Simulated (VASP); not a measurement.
# RhPb3 (Pm-3m) in VASP: single point with r2SCAN

Aim: the single point of RhPb3 with r2SCAN.

Everything below comes from runs of VASP 6.6.1. Logs are shortened: lines on timing, memory, paths and dates and some standing lists are left out, and cuts for length are marked.

## Step 1: The cell of the first run

Symmetry: Pm-3m, No. 221, cubic system. The conventional cell has a = 4.686 Å, b = 4.686 Å, c = 4.686 Å, α = 90.00°, β = 90.00°, γ = 90.00°. Rh (site symmetry m-3m) has 12 Pb at 3.31 Å within 4.4 Å. Within 4.4 Å of Pb (site symmetry 4/mmm) lie 4 Rh at 3.31 Å and 8 Pb at 3.31 Å.

## Step 2: Single point, r2SCAN

File POSCAR:

```
RhPb3
1.0
    4.6862840000      0.0000000000      0.0000000000
    0.0000000000      4.6862840000      0.0000000000
    0.0000000000      0.0000000000      4.6862840000
Rh Pb
1 3
Direct
    0.0000000000      0.0000000000      0.0000000000
    0.0000000000      0.5000000000      0.5000000000
    0.5000000000      0.0000000000      0.5000000000
    0.5000000000      0.5000000000      0.0000000000
```

File INCAR.step1:

```
SYSTEM = RhPb3
PREC = Accurate
ENCUT = 550
ISMEAR = 0
SIGMA = 0.0697
LREAL = .False.
LASPH = .True.
NELM = 120
NBANDS = 36
GGA = PE
ALGO = Normal
EDIFF = 1E-5
LWAVE = .True.
LCHARG = .False.
GGA_COMPAT = .False.
```

File INCAR.step2:

```
SYSTEM = RhPb3
PREC = Accurate
ENCUT = 550
EDIFF = 1E-6
ISMEAR = 0
SIGMA = 0.0697
LREAL = .False.
LASPH = .True.
NELM = 120
ALGO = Normal
ISIF = 2
LWAVE = .False.
LCHARG = .False.
METAGGA = R2SCAN
LMIXTAU = .True.
NBANDS = 36
ISTART = 1
GGA_COMPAT = .False.
```

File KPOINTS:

```
regular mesh
0
Gamma
  7 7 7
  0 0 0
```

Potentials or basis: VASP PAW PBE potentials, release 64 (Rh_pv, Pb_d).

Run with:

```sh
$ cat potpaw_PBE.64/Rh_pv/POTCAR potpaw_PBE.64/Pb_d/POTCAR > POTCAR
$ cp INCAR.step1 INCAR
$ mpirun -np 1 vasp_std > vasp.out
$ cp INCAR.step2 INCAR
$ mpirun -np 1 vasp_std > vasp.out
```

OUTCAR:

```text
SYSTEM = RhPb3
   PREC = Accurate
   ENCUT = 550
   EDIFF = 1E-6
   ISMEAR = 0
   LREAL = .False.
   LASPH = .True.
   NELM = 120
   ISIF = 2
   METAGGA = R2SCAN
   ISTART = 1

 ion  position               nearest neighbor table
   1  0.000  0.000  0.000-   2 3.31   3 3.31   4 3.31   2 3.31   3 3.31   2 3.31   4 3.31   2 3.31
                             3 3.31   4 3.31   3 3.31   4 3.31
   2  0.000  0.500  0.500-   1 3.31   3 3.31   4 3.31   1 3.31   4 3.31   1 3.31   3 3.31   1 3.31
                             3 3.31   4 3.31   4 3.31   3 3.31
   3  0.500  0.000  0.500-   1 3.31   2 3.31   4 3.31   1 3.31   4 3.31   2 3.31   4 3.31   4 3.31
                             1 3.31   2 3.31   1 3.31   2 3.31
   4  0.500  0.500  0.000-   1 3.31   2 3.31   3 3.31   2 3.31   3 3.31   1 3.31   3 3.31   3 3.31
                             1 3.31   2 3.31   2 3.31   1 3.31

  LATTYP: Found a simple cubic cell.
 ALAT       =     4.6862840000

  Lattice vectors:

 A1 = (   4.6862840000,   0.0000000000,   0.0000000000)
 A2 = (   0.0000000000,   4.6862840000,   0.0000000000)
 A3 = (   0.0000000000,   0.0000000000,   4.6862840000)

Analysis of symmetry for initial positions (statically):
=====================================================================
 Subroutine PRICEL returns:
 Original cell was already a primitive cell.

 Routine SETGRP: Setting up the symmetry group for a
 simple cubic supercell.

 Subroutine GETGRP returns: Found 48 space group operations
 (whereof 48 operations were pure point group operations)
 out of a pool of 48 trial point group operations.

The static configuration has the point symmetry O_h .

Analysis of symmetry for dynamics (positions and initial velocities):
=====================================================================
 Subroutine PRICEL returns:
 Original cell was already a primitive cell.

 Routine SETGRP: Setting up the symmetry group for a
 simple cubic supercell.

 Subroutine GETGRP returns: Found 48 space group operations
 (whereof 48 operations were pure point group operations)
 out of a pool of 48 trial point group operations.

The dynamic configuration has the point symmetry O_h .

 Subroutine INISYM returns: Found 48 space group operations
 (whereof 48 operations are pure point group operations),
 and found     1 'primitive' translations

----------------------------------------------------------------------------------------

                                     Primitive cell

  volume of cell :     102.9167

  direct lattice vectors                    reciprocal lattice vectors
     4.686284000  0.000000000  0.000000000     0.213388689  0.000000000  0.000000000
     0.000000000  4.686284000  0.000000000     0.000000000  0.213388689  0.000000000
     0.000000000  0.000000000  4.686284000     0.000000000  0.000000000  0.213388689

  length of vectors
     4.686284000  4.686284000  4.686284000     0.213388689  0.213388689  0.213388689

  position of ions in fractional coordinates (direct lattice)
     0.000000000  0.000000000  0.000000000
     0.000000000  0.500000000  0.500000000
     0.500000000  0.000000000  0.500000000
     0.500000000  0.500000000  0.000000000

  ion indices of the primitive-cell ions
   primitive index   ion index
                 1           1
                 2           2
                 3           3
                 4           4

----------------------------------------------------------------------------------------

 KPOINTS: regular mesh

Automatic generation of k-mesh.
 Grid dimensions read from file:
 generate k-points for:    7    7    7

 Generating k-lattice:

  Cartesian coordinates                     Fractional coordinates (reciprocal lattice)
     0.030484098  0.000000000  0.000000000     0.142857143  0.000000000  0.000000000
     0.000000000  0.030484098  0.000000000     0.000000000  0.142857143  0.000000000
     0.000000000  0.000000000  0.030484098     0.000000000  0.000000000  0.142857143

  Length of vectors
     0.030484098  0.030484098  0.030484098

  Shift w.r.t. Gamma in fractional coordinates (k-lattice)
     0.000000000  0.000000000  0.000000000

 Subroutine IBZKPT returns following result:
 ===========================================

 Found     20 irreducible k-points:

 Following reciprocal coordinates:
            Coordinates               Weight
  0.000000  0.000000  0.000000      1.000000
  0.142857  0.000000  0.000000      6.000000
  0.285714  0.000000  0.000000      6.000000
  0.428571  0.000000  0.000000      6.000000
  0.142857  0.142857  0.000000     12.000000
  0.285714  0.142857  0.000000     24.000000
[... 12 lines left out ...]
  0.428571  0.428571  0.285714     24.000000
  0.428571  0.428571  0.428571      8.000000
   k-points           NKPTS =     20   k-points in BZ     NKDIM =     20   number of bands    NBANDS=     36
   number of dos      NEDOS =    301   number of ions     NIONS =      4
   total plane-waves  NPLWV =  46656
   dimension x,y,z NGX =    36 NGY =   36 NGZ =   36
   dimension x,y,z NGXF=    72 NGYF=   72 NGZF=   72
   ions per type =               1   3
   NGX,Y,Z   is equivalent  to a cutoff of  12.77, 12.77, 12.77 a.u.
   NGXF,Y,Z  is equivalent  to a cutoff of  25.54, 25.54, 25.54 a.u.
 SYSTEM =  RhPb3
   PREC   = accura    normal or accurate (medium, high low for compatibility)
   ISTART =      1    job   : 0-new  1-cont  2-samecut
   ICHARG =      0    charge: 1-file 2-atom 10-const
   ISPIN  =      1    spin polarized calculation?
   LNONCOLLINEAR =      F non collinear calculations
   LSORBIT =      F    spin-orbit coupling
   LASPH  =      T    aspherical Exc in radial PAW
   ENCUT  =  550.0 eV  40.42 Ry    6.36 a.u.   8.96  8.96  8.96*2*pi/ulx,y,z
   NELM   =    120;   NELMIN=  2; NELMDL=  0     # of ELM steps
   EDIFF  = 0.1E-05   stopping-criterion for ELM
   LREAL  =      F    real-space projection
   EDIFFG = 0.1E-04   stopping-criterion for IOM
   NSW    =      0    number of steps for IOM
   IBRION =     -1    ionic relax: 0-MD 1-quasi-New 2-CG
   NFREE  =      0    steps in history (QN), initial steepest desc. (CG)
   ISIF   =      2    stress and relaxation
   ISYM   =      2    0-nonsym 1-usesym 2-fastsym
   POTIM  = 0.5000    time-step for ionic-motion
   TEBEG  =    0.0;   TEEND  =   0.0 temperature during run
   PSTRESS=    0.0 pullay stress
   NELECT =      57.0000    total number of electrons
   NUPDOWN=      -1.0000    fix difference up-down
   EMIN   =  10.00;   EMAX   =-10.00  energy-range for DOS
   EFERMI =   0.00;   METHOD = LEGACY
   ISMEAR =     0;   SIGMA  =   0.07  broadening in eV -4-tet -1-fermi 0-gaus
   EFERMI_NEDOS =   21; number of points for ismear=-14 and -15
   IALGO  =     38    algorithm
   IMIX   =      4    mixing-type and parameters
     AMIX     =   0.40;   BMIX     =  1.00
     AMIX_MAG =   1.60;   BMIX_MAG =  1.00
  volume/ion in A,a.u.               =      25.73       173.63
  Fermi-wavevector in a.u.,A,eV,Ry     =   1.344429  2.540602 24.592382  1.807489
  Thomas-Fermi vector in A             =   2.472423
   LORBIT       =      0    0 simple, 1 ext, 2 COOP (PROOUT), +10 PAW based schemes
   METAGGA = R2SCAN    functional components
   LHFCALC =     F    Hartree Fock is set to
   AEXX    =    0.0000 exact exchange contribution
   IVDW    =     0    specifies the selected vdW correction
   LEPSILON=     F    determine dielectric tensor
   LRPA    =     F    only Hartree local field effects (RPA)
 non-spin polarized calculation
 Gauss-broadening in eV      SIGMA  =   0.07
  energy-cutoff  :      550.00
  volume of cell :      102.92
 maximum number of plane-waves:      3043
 NGX is ok and might be reduce to    36

 number of electron      56.9999983 magnetization

 Free energy of the ion-electron system (eV)
  ---------------------------------------------------
  ext. energy  EPLUGINS =         0.00000000
  ---------------------------------------------------
  free energy    TOTEN  =      -191.78494119 eV

  energy without entropy =     -191.77639112  energy(sigma->0) =     -191.78066616

 E-fermi :   7.7315     XC(G=0): -11.6023

 val. band max:        7.7239841230   @ k =   0.4286   0.0000   0.0000
 cond. band min:       7.7339096254   @ k =   0.2857   0.2857   0.0000
 fundamental gap:      0.0099255025
 Fermi energy:         7.7315400652

 k-point     1 :       0.0000    0.0000    0.0000
  band No.  band energies     occupation
      1     -38.7357      2.00000
      2     -38.7357      2.00000
      3     -38.7357      2.00000
      4     -10.1602      2.00000
      5     -10.1602      2.00000
      6     -10.1602      2.00000
[... 28 lines left out ...]
     35      12.7348      0.00000
     36      12.7348      0.00000

 k-point     2 :       0.1429    0.0000    0.0000
  band No.  band energies     occupation
      1     -38.7357      2.00000
      2     -38.7357      2.00000
      3     -38.7357      2.00000
      4     -10.1557      2.00000
      5     -10.1306      2.00000
      6     -10.1306      2.00000
[... 28 lines left out ...]
     35      12.4984      0.00000
     36      12.4984      0.00000

 k-point     3 :       0.2857    0.0000    0.0000
  band No.  band energies     occupation
      1     -38.7359      2.00000
      2     -38.7357      2.00000
      3     -38.7357      2.00000
      4     -10.1453      2.00000
      5     -10.0679      2.00000
      6     -10.0462      2.00000
[... 28 lines left out ...]
     35      12.7363      0.00000
     36      12.7363      0.00000

 k-point     4 :       0.4286    0.0000    0.0000
  band No.  band energies     occupation
      1     -38.7361      2.00000
      2     -38.7357      2.00000
      3     -38.7357      2.00000
      4     -10.1365      2.00000
      5     -10.0026      2.00000
      6      -9.9219      2.00000
[... 28 lines left out ...]
     35      13.3770      0.00000
     36      13.4652      0.00000

 k-point     5 :       0.1429    0.1429    0.0000
  band No.  band energies     occupation
      1     -38.7358      2.00000
      2     -38.7357      2.00000
      3     -38.7357      2.00000
      4     -10.1351      2.00000
      5     -10.1213      2.00000
      6     -10.1175      2.00000
[... 499 lines left out ...]
 k-point    18 :       0.4286    0.2857    0.2857
  band No.  band energies     occupation
      1     -38.7360      2.00000
      2     -38.7359      2.00000
      3     -38.7359      2.00000
      4     -10.0556      2.00000
      5      -9.9865      2.00000
      6      -9.9656      2.00000
[... 28 lines left out ...]
     35      13.8778      0.00000
     36      14.4545      0.00000

 k-point    19 :       0.4286    0.4286    0.2857
  band No.  band energies     occupation
      1     -38.7360      2.00000
      2     -38.7360      2.00000
      3     -38.7359      2.00000
      4     -10.0364      2.00000
      5      -9.9972      2.00000
      6      -9.9895      2.00000
[... 28 lines left out ...]
     35      14.3859      0.00000
     36      15.1729      0.00000

 k-point    20 :       0.4286    0.4286    0.4286
  band No.  band energies     occupation
      1     -38.7360      2.00000
      2     -38.7360      2.00000
      3     -38.7360      2.00000
      4     -10.0446      2.00000
      5     -10.0217      2.00000
      6     -10.0217      2.00000
[... 28 lines left out ...]
     35      15.2052      0.00000
     36      15.2052      0.00000

------------------------ aborting loop because EDIFF is reached ----------------------------------------

  FORCE on cell =-STRESS in cart. coord.  units (eV):
  Direction    XX          YY          ZZ          XY          YZ          ZX
  --------------------------------------------------------------------------------------
  -------------------------------------------------------------------------------------
  Total       -1.5897206     -1.5897206     -1.5897206      0.0000000      0.0000000     -0.0000000
  in kB      -24.7483109    -24.7483109    -24.7483109      0.0000000      0.0000000     -0.0000000
  external PRESSURE =     -24.7483109 kB  Pullay stress =       0.0000000 kB

 VOLUME and BASIS-vectors are now :
 -----------------------------------------------------------------------------
  energy-cutoff  :      550.00
  volume of cell :      102.92
      direct lattice vectors                 reciprocal lattice vectors
     4.686284000  0.000000000  0.000000000     0.213388689  0.000000000  0.000000000
     0.000000000  4.686284000  0.000000000     0.000000000  0.213388689  0.000000000
     0.000000000  0.000000000  4.686284000     0.000000000  0.000000000  0.213388689

 POSITION                                       TOTAL-FORCE (eV/Angst)
 -----------------------------------------------------------------------------------
      0.00000      0.00000      0.00000         0.000000      0.000000      0.000000
      0.00000      2.34314      2.34314         0.000000      0.000000      0.000000
      2.34314      0.00000      2.34314         0.000000      0.000000      0.000000
      2.34314      2.34314      0.00000         0.000000      0.000000      0.000000
 -----------------------------------------------------------------------------------
    total drift:                                0.000000      0.000000      0.000000

  FREE ENERGIE OF THE ION-ELECTRON SYSTEM (eV)
  ---------------------------------------------------
  free  energy   TOTEN  =      -191.7849411899 eV

  energy  without entropy=     -191.7763911241  energy(sigma->0) =     -191.78066616
```

Wall time 4.5 min (1 thread of Intel Xeon 8481C, shared host); peak memory 0.25 GiB.

Results:

| Property | Result |
| --- | --- |
| Free energy | -191.7849 eV |
| Pressure | -2.5 GPa |
| Band gap on the k mesh | zero (an odd number of electrons rules out a gap without spin polarisation) |

Levels at points of the mesh, in eV from the Fermi level:
```
           k point  band 25  band 26  band 27  band 28  band 29  band 30  band 31  band 32  band 33  band 34
(0.00, 0.00, 0.00)    -1.04    -1.04    -1.04    -0.78    -0.78     1.36     3.13     3.13     3.13     5.00
```

Caveat: the PAW data sets were made with another functional, which shifts forces and pressure a little; spin-orbit coupling is left out, which moves the levels of the heavy elements.
